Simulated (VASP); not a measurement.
# Ta (Pm-3m) in VASP: notebook

Ta is run at these levels: PBE; tasks: single point.

All numbers are computed with VASP 6.6.1; they aren't measurements. Logs are shortened: lines on timing, memory, paths and dates and some standing lists are left out, and cuts for length are marked.

### Step 1. The cell of the first run

It takes space group Pm-3m (No. 221, cubic). Conventional cell: a = 2.742 Å, b = 2.742 Å, c = 2.742 Å, α = 90.00°, β = 90.00°, γ = 90.00°. Within 3.6 Å of Ta (site symmetry m-3m) lie 6 Ta at 2.74 Å.

### Step 2. Single point, PBE

File INCAR:

```
SYSTEM = Ta
ALGO     = Normal         ! electronic algorithm
EDIFF    = 1E-7           ! SCF threshold, eV
ENCUT    = 520            ! plane-wave cutoff, eV
GGA      = PE             ! functional
ISIF     = 2              ! what is computed and relaxed
ISMEAR   = -1             ! smearing method
LASPH    = .TRUE.         ! aspherical terms in the spheres
LCHARG   = .FALSE.        ! write CHGCAR
LREAL    = .FALSE.        ! projectors in reciprocal space
LWAVE    = .FALSE.        ! write WAVECAR
NBANDS   = 12             ! bands
NELM     = 80             ! most SCF steps
PREC     = Accurate       ! precision mode
SIGMA    = 0.03           ! smearing width, eV
```

File KPOINTS:

```
k-points
0
G
  13 13 13
  0 0 0
```

File POSCAR:

```
Ta
1.0
    2.7417253375      0.0000000000      0.0000000000
    0.0000000000      2.7417253375      0.0000000000
    0.0000000000      0.0000000000      2.7417253375
Ta
1
Direct
    0.0000000000      0.0000000000      0.0000000000
```

Potentials or basis: VASP PAW PBE potentials, release 64 (Ta_pv).

The run is started by

```
cat potpaw_PBE.64/Ta_pv/POTCAR > POTCAR
mpirun -np 1 vasp_std > vasp.out
```

OUTCAR:

```text
SYSTEM = Ta
   EDIFF = 1E-7
   ENCUT = 520
   GGA = PE
   ISIF = 2
   ISMEAR = -1
   LASPH = .TRUE.
   LREAL = .FALSE.
   NELM = 80
   PREC = Accurate

 ion  position               nearest neighbor table
   1  0.000  0.000  0.000-

  LATTYP: Found a simple cubic cell.
 ALAT       =     2.7417253375

  Lattice vectors:

 A1 = (   2.7417253375,   0.0000000000,   0.0000000000)
 A2 = (   0.0000000000,   2.7417253375,   0.0000000000)
 A3 = (   0.0000000000,   0.0000000000,   2.7417253375)

Analysis of symmetry for initial positions (statically):
=====================================================================
 Subroutine PRICEL returns:
 Original cell was already a primitive cell.

 Routine SETGRP: Setting up the symmetry group for a
 simple cubic supercell.

 Subroutine GETGRP returns: Found 48 space group operations
[... 9 lines left out ...]

 Routine SETGRP: Setting up the symmetry group for a
 simple cubic supercell.

 Subroutine GETGRP returns: Found 48 space group operations
[... 11 lines left out ...]
                                     Primitive cell

  volume of cell :      20.6097

  direct lattice vectors                    reciprocal lattice vectors
     2.741725338  0.000000000  0.000000000     0.364733836  0.000000000  0.000000000
     0.000000000  2.741725338  0.000000000     0.000000000  0.364733836  0.000000000
     0.000000000  0.000000000  2.741725338     0.000000000  0.000000000  0.364733836

  length of vectors
     2.741725338  2.741725338  2.741725338     0.364733836  0.364733836  0.364733836

  position of ions in fractional coordinates (direct lattice)
     0.000000000  0.000000000  0.000000000

  ion indices of the primitive-cell ions
   primitive index   ion index
                 1           1

----------------------------------------------------------------------------------------

 KPOINTS: k-points

Automatic generation of k-mesh.
 Grid dimensions read from file:
 generate k-points for:   13   13   13

 Generating k-lattice:

  Cartesian coordinates                     Fractional coordinates (reciprocal lattice)
     0.028056449  0.000000000  0.000000000     0.076923077  0.000000000  0.000000000
     0.000000000  0.028056449  0.000000000     0.000000000  0.076923077  0.000000000
     0.000000000  0.000000000  0.028056449     0.000000000  0.000000000  0.076923077

  Length of vectors
     0.028056449  0.028056449  0.028056449

  Shift w.r.t. Gamma in fractional coordinates (k-lattice)
     0.000000000  0.000000000  0.000000000

 Subroutine IBZKPT returns following result:
[... 48 lines left out ...]
   NELM   =     80;   NELMIN=  2; NELMDL= -5     # of ELM steps
   EDIFF  = 0.1E-06   stopping-criterion for ELM
   LREAL  =      F    real-space projection
   EDIFFG = 0.1E-05   stopping-criterion for IOM
   NSW    =      0    number of steps for IOM
   IBRION =     -1    ionic relax: 0-MD 1-quasi-New 2-CG
   NFREE  =      0    steps in history (QN), initial steepest desc. (CG)
   ISIF   =      2    stress and relaxation
   ISYM   =      2    0-nonsym 1-usesym 2-fastsym
   POTIM  = 0.5000    time-step for ionic-motion
   TEBEG  =    0.0;   TEEND  =   0.0 temperature during run
   PSTRESS=    0.0 pullay stress
   NELECT =      11.0000    total number of electrons
   NUPDOWN=      -1.0000    fix difference up-down
   EMIN   =  10.00;   EMAX   =-10.00  energy-range for DOS
   EFERMI =   0.00;   METHOD = LEGACY
   ISMEAR =    -1;   SIGMA  =   0.03  broadening in eV -4-tet -1-fermi 0-gaus
   EFERMI_NEDOS =   21; number of points for ismear=-14 and -15
   IALGO  =     38    algorithm
   IMIX   =      4    mixing-type and parameters
     AMIX     =   0.40;   BMIX     =  1.00
     AMIX_MAG =   1.60;   BMIX_MAG =  1.00
  volume/ion in A,a.u.               =      20.61       139.08
  Fermi-wavevector in a.u.,A,eV,Ry     =   1.327950  2.509462 23.993217  1.763452
  Thomas-Fermi vector in A             =   2.457224
   LORBIT       =      0    0 simple, 1 ext, 2 COOP (PROOUT), +10 PAW based schemes
   GGA     = PE    functional components
   LHFCALC =     F    Hartree Fock is set to
   AEXX    =    0.0000 exact exchange contribution
   IVDW    =     0    specifies the selected vdW correction
   LEPSILON=     F    determine dielectric tensor
   LRPA    =     F    only Hartree local field effects (RPA)
 non-spin polarized calculation
  energy-cutoff  :      520.00
  volume of cell :       20.61
 maximum number of plane-waves:       568
   NGX = 11   NGY = 11   NGZ = 11

 number of electron      11.0000007 magnetization

 Free energy of the ion-electron system (eV)
  ---------------------------------------------------
  ext. energy  EPLUGINS =         0.00000000
  ---------------------------------------------------
  free energy    TOTEN  =       -10.70293228 eV

  energy without entropy =      -10.70063391  energy(sigma->0) =      -10.70178310

 E-fermi :   4.4424     XC(G=0): -11.8260

 val. band max:        4.3912137629   @ k =   0.2308   0.2308   0.0769
 cond. band min:       4.4442310884   @ k =   0.3846   0.2308   0.2308
 fundamental gap:      0.0530173255
 Fermi energy:         4.4424023343

 k-point     1 :       0.0000    0.0000    0.0000
  band No.  band energies     occupation
      1     -28.9659      2.00000
      2     -28.9659      2.00000
      3     -28.9659      2.00000
      4      -2.7894      2.00000
      5       1.8681      2.00000
      6       1.8681      2.00000
      7      10.5842      0.00000
      8      10.5842      0.00000
      9      10.5842      0.00000
     10      18.8166      0.00000
     11      18.9594      0.00000
     12      18.9594      0.00000
[... 331 lines left out ...]
 k-point    24 :       0.3846    0.3077    0.0000
  band No.  band energies     occupation
      1     -29.9012      2.00000
      2     -29.6562      2.00000
      3     -28.8038      2.00000
      4       1.3682      2.00000
      5       2.5285      2.00000
      6       6.2828      0.00000
      7       7.6920      0.00000
      8       7.7428      0.00000
      9       8.4416      0.00000
     10      14.6267      0.00000
     11      17.9500      0.00000
     12      18.8413      0.00000

 [... further k-points ...]
[... 5 lines left out ...]
  --------------------------------------------------------------------------------------
  -------------------------------------------------------------------------------------
  Total        0.0092453      0.0092453      0.0092453      0.0000000      0.0000000     -0.0000000
  in kB        0.7187208      0.7187208      0.7187208      0.0000000      0.0000000     -0.0000000
  external PRESSURE =       0.7187208 kB  Pullay stress =       0.0000000 kB

 VOLUME and BASIS-vectors are now :
 -----------------------------------------------------------------------------
  energy-cutoff  :      520.00
  volume of cell :       20.61
      direct lattice vectors                 reciprocal lattice vectors
     2.741725338  0.000000000  0.000000000     0.364733836  0.000000000  0.000000000
     0.000000000  2.741725338  0.000000000     0.000000000  0.364733836  0.000000000
     0.000000000  0.000000000  2.741725338     0.000000000  0.000000000  0.364733836

 POSITION                                       TOTAL-FORCE (eV/Angst)
 -----------------------------------------------------------------------------------
      0.00000      0.00000      0.00000         0.000000      0.000000      0.000000
 -----------------------------------------------------------------------------------
    total drift:                               -0.000000      0.000000      0.000000

  FREE ENERGIE OF THE ION-ELECTRON SYSTEM (eV)
  ---------------------------------------------------
  free  energy   TOTEN  =       -10.7029322847 eV

  energy  without entropy=      -10.7006339131  energy(sigma->0) =      -10.70178310
```

OSZICAR:

```text
N       E                     dE             d eps       ncg     rms          rms(c)
DAV:   1     0.639601470356E+02    0.63960E+02   -0.61862E+03  2016   0.861E+02
DAV:   2    -0.991337445415E+01   -0.73874E+02   -0.71721E+02  2280   0.240E+02
DAV:   3    -0.110558222578E+02   -0.11424E+01   -0.11311E+01  2380   0.285E+01
DAV:   4    -0.110593367928E+02   -0.35145E-02   -0.35143E-02  2292   0.180E+00
DAV:   5    -0.110593517063E+02   -0.14914E-04   -0.14914E-04  2456   0.113E-01    0.115E+01
DAV:   6    -0.107758827755E+02    0.28347E+00   -0.28799E-01  2452   0.506E+00    0.563E+00
DAV:   7    -0.107038601264E+02    0.72023E-01   -0.23586E-01  2376   0.426E+00    0.483E-01
DAV:   8    -0.107030757255E+02    0.78440E-03   -0.89988E-03  2260   0.818E-01    0.152E-01
DAV:   9    -0.107029406711E+02    0.13505E-03   -0.37449E-04  2396   0.194E-01    0.272E-02
DAV:  10    -0.107029328867E+02    0.77844E-05   -0.85768E-06  2268   0.290E-02    0.429E-03
DAV:  11    -0.107029324247E+02    0.46197E-06   -0.16624E-07  1972   0.402E-03    0.739E-04
DAV:  12    -0.107029322893E+02    0.13539E-06   -0.15959E-08  1284   0.130E-03    0.252E-04
DAV:  13    -0.107029322847E+02    0.46805E-08   -0.28085E-09  1124   0.598E-04
   1 F= -.10702932E+02 E0= -.10701783E+02  d E =-.229837E-02
```

stdout:

```text
POSCAR found type information on POSCAR Ta
 POSCAR found :  1 types and       1 ions
 scaLAPACK will be used
 LDA part: xc-table for (Slater+PW92), standard interpolation
 POSCAR, INCAR and KPOINTS ok, starting setup
 FFT: planning ... GRIDC
 FFT: planning ... GRID_SOFT
 FFT: planning ... GRID
 WAVECAR not read
 entering main loop
```

It took 8.3 s on 1 thread of Intel Xeon Platinum 8488C (Sapphire Rapids), shared host; peak memory 0.13 GiB.

What came out:

| Property | Result |
| --- | --- |
| Free energy | -10.7029 eV |
| Pressure | 0.1 GPa |

Levels at points of the mesh, in eV from the Fermi level:
| k point | band 3 | band 4 | band 5 | band 6 | band 7 | band 8 | band 9 | band 10 |
| --- | --- | --- | --- | --- | --- | --- | --- | --- |
| (0.00, 0.00, 0.00) | -33.41 | -7.23 | -2.57 | -2.57 | 6.14 | 6.14 | 6.14 | 14.37 |

Caveat: spin-orbit coupling is left out, which moves the levels of the heavy elements.

### Step 3. Single point, PBE (volume scaled by 1.02)

File INCAR:

```
PREC = Accurate
ENCUT = 520
EDIFF = 1E-6
ISMEAR = -1
SIGMA = 0.03
LREAL = F
LASPH = T
NELM = 60
ALGO = Normal
ISIF = 2
LWAVE = F
LCHARG = T
GGA = PE
LELF = T
LVHAR = T
NBANDS = 12
```

File KPOINTS:

```
Automatic mesh
0
Gamma
  13 13 13
```

File POSCAR:

```
Ta
1.0
    2.7598829881      0.0000000000      0.0000000000
    0.0000000000      2.7598829881      0.0000000000
    0.0000000000      0.0000000000      2.7598829881
Ta
1
Direct
    0.0000000000      0.0000000000      0.0000000000
```

Potentials or basis: VASP PAW PBE potentials, release 64 (Ta_pv).

The run is started by

```
cat potpaw_PBE.64/Ta_pv/POTCAR > POTCAR
mpirun -np 1 vasp_std > vasp.out
```

It took 8.2 s on 1 thread of Intel Xeon Platinum 8488C (Sapphire Rapids), shared host; peak memory 0.15 GiB.

Results (log left out):

* Free energy: -10.6996 eV
* Pressure: -2.7 GPa

Levels at points of the mesh, in eV from the Fermi level:
```csv
k point,band 2,band 3,band 4,band 5,band 6,band 7,band 8,band 9,band 10,band 11
"(0.00, 0.00, 0.00)",-33.47,-33.47,-7.16,-2.51,-2.51,6.00,6.00,6.00,14.32,14.32
```

Caveat: spin-orbit coupling is left out, which moves the levels of the heavy elements.

### Step 4. Single point, PBE (volume scaled by 1.04)

File INCAR:

```
SYSTEM = Ta
PREC = Accurate ; ENCUT = 520
EDIFF = 1E-7 ; ISMEAR = -1
SIGMA = 0.03 ; LREAL = .FALSE.
LASPH = .TRUE. ; NELM = 80
ALGO = Normal ; ISIF = 2
LWAVE = .FALSE. ; LCHARG = .TRUE.
GGA = PE ; LELF = .TRUE.
LVHAR = .TRUE. ; NBANDS = 12
```

File KPOINTS:

```
Automatic mesh
0
G
  13 13 13
  0 0 0
```

File POSCAR:

```
Ta
1.0
    2.7778048084      0.0000000000      0.0000000000
    0.0000000000      2.7778048084      0.0000000000
    0.0000000000      0.0000000000      2.7778048084
Ta
1
Direct
    0.0000000000      0.0000000000      0.0000000000
```

The run is started by

```
cat potpaw_PBE.64/Ta_pv/POTCAR > POTCAR
mpirun -np 1 vasp_std > vasp.out
```

It took 11 s on 1 thread of Intel Xeon Platinum 8488C (Sapphire Rapids), shared host; peak memory 0.15 GiB.

Results (log left out):

```
Free energy : -10.6896 eV
Pressure    : -5.2 GPa
```

Levels at points of the mesh, in eV from the Fermi level:
```
           k point  band 2  band 3  band 4  band 5  band 6  band 7  band 8  band 9  band 10  band 11
(0.00, 0.00, 0.00)  -33.54  -33.54   -7.09   -2.44   -2.44    5.85    5.85    5.85    14.14    14.14
```

Caveat: spin-orbit coupling is left out, which moves the levels of the heavy elements.

### Step 5. Overview

| cell | gap on the mesh (eV) | pressure (GPa) |
| --- | --- | --- |
| a = 2.742 Å, 1 atom | none | 0.1 |
| a = 2.760 Å, 1 atom | none | -2.7 |
| a = 2.778 Å, 1 atom | none | -5.2 |

Alike in all rows: task single point; level PBE; potentials or basis VASP PAW PBE potentials, release 64 (Ta_pv); no spin polarisation; k mesh 13 × 13 × 13; cutoff (eV) 520; smearing fermi-dirac 0.03 eV.

Caveats: spin-orbit coupling is left out, which moves the levels of the heavy elements.

Total energies depend on the potentials used, so only differences within one code and one set of settings carry meaning.
